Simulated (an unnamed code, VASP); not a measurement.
**Na2WF6 in VASP and in the unnamed code**

INCAR

```
SYSTEM = Na2WF6
PREC = Accurate
ENCUT = 600
EDIFF = 1E-6
ISMEAR = 0
SIGMA = 0.1
LREAL = .FALSE.
LASPH = .TRUE.
NELM = 150
ALGO = Normal
ISIF = 3
LWAVE = .FALSE.
LCHARG = .FALSE.
ISPIN = 2
MAGMOM = 0 0 0.99 0.04 0.04 0.04 0.04 0.04 0.04
LORBIT = 11
LMAXMIX = 4
GGA = PE
IBRION = 2
NSW = 90
EDIFFG = -0.04
```

Contents of KPOINTS:

```
Automatic mesh
0
G
  4 4 4
  0 0 0
```

File POSCAR:

```
Na2WF6
1.0
    0.0000000000      3.8211098500      3.8211098500
    3.8211098500      0.0000000000      3.8211098500
    3.8211098500      3.8211098500      0.0000000000
Na W F
2 1 6
Direct
    0.2500000000      0.2500000000      0.2500000000
    0.7500000000      0.7500000000      0.7500000000
    0.0000000000      0.0000000000      0.0000000000
    0.7500000000      0.2500000000      0.2500000000
    0.2500000000      0.7500000000      0.7500000000
    0.2500000000      0.7500000000      0.2500000000
    0.7500000000      0.2500000000      0.7500000000
    0.2500000000      0.2500000000      0.7500000000
    0.7500000000      0.7500000000      0.2500000000
```

Input for the unnamed code:

```yaml
crystal:
  lattice:
    - [0.0, 3.82110985, 3.82110985]
    - [3.82110985, 0.0, 3.82110985]
    - [3.82110985, 3.82110985, 0.0]
  atoms:
    - { symbol: Na, position: [0.25, 0.25, 0.25] }
    - { symbol: Na, position: [0.75, 0.75, 0.75] }
    - { symbol: W, position: [0.0, 0.0, 0.0] }
    - { symbol: F, position: [0.75, 0.25, 0.25] }
    - { symbol: F, position: [0.25, 0.75, 0.75] }
    - { symbol: F, position: [0.25, 0.75, 0.25] }
    - { symbol: F, position: [0.75, 0.25, 0.75] }
    - { symbol: F, position: [0.25, 0.25, 0.75] }
    - { symbol: F, position: [0.75, 0.75, 0.25] }
basis:
  ecutwfc: 420
kpoints:
  mp_grid: { grid: [4, 4, 4] }
hamiltonian:
  xc: pbe
scf:
  occupations: { method: gaussian, width: 0.1 }
  lower_state_search: "off"
output:
  forces: true
  stress: true
  eigenvalues: true
  populations: true
magnetization:
  spin_polarized: true
relax:
  adjacent_minimum: "off"
  f_tol: 0.04
  max_steps: 70
  cell: { stress_tol: 0.4 }
```

Change from the starting cell: ordered vacancies on the cation sites of perovskite (Fm-3m, No. 225).

Alike in both runs: task relaxation of cell and atoms; functional PBE; k mesh 4 × 4 × 4; occupations gaussian, width 0.1 eV; collinear spin.

|  | VASP | unnamed code |
| --- | --- | --- |
| version | VASP 6.6.1 | unnamed code |
| potentials or method | VASP PAW PBE potentials, release 64 (Na_pv, W_sv, F) | scalar-relativistic, plane waves, PAW |
| plane-wave cutoff (eV) | 600 | 420 |
| valence electrons in the cell | 70 | 74 |

```csv
,VASP,unnamed code,unnamed code less VASP
"gap on the k mesh at the Fermi level, each at its own relaxed structure (eV)",none,none,-
net moment per atom (μB),0.22,0.22,0.000
size of the moment on the site where the two differ most (μB),1.58,0.90,-0.680
relaxed volume (Å³/atom),15.14,15.03,-0.117
relaxed length of the cell vector where the two differ most in proportion (Å),5.776,5.761,-0.0150
```

Site moments also hang on the region over which each program counts them. A gap of «none» marks a metal or a gap that the smearing closes. VASP's potentials hold 70 valence electrons a cell and the unnamed code's 74, so a difference there can come from the potentials and not from the codes. The unnamed code's warnings: no starting moments.

Spin-orbit coupling is off throughout. Noted on VASP's run: the volume moved by over 15 %.

Run times:

|  | VASP | unnamed code |
| --- | --- | --- |
| wall time | not given | 44 s |
| run on | 1 core | 1 thread |
| processor | Intel Xeon 6975P-C (Granite Rapids) | Arm Neoverse V1 |
| launch command | `mpirun -np 1 vasp_std > vasp.out` | `dft run input.yaml --threads 1 --pin off --max-ram 2048MiB --backend cpu --events-out ev --progress --plain --runs-dir out` |

Each time is that of a single run on a shared host, so it is rough. The unnamed code's time covers its whole relaxation, of 7 steps. The unnamed code was a development build. These times show the scale of the cost.
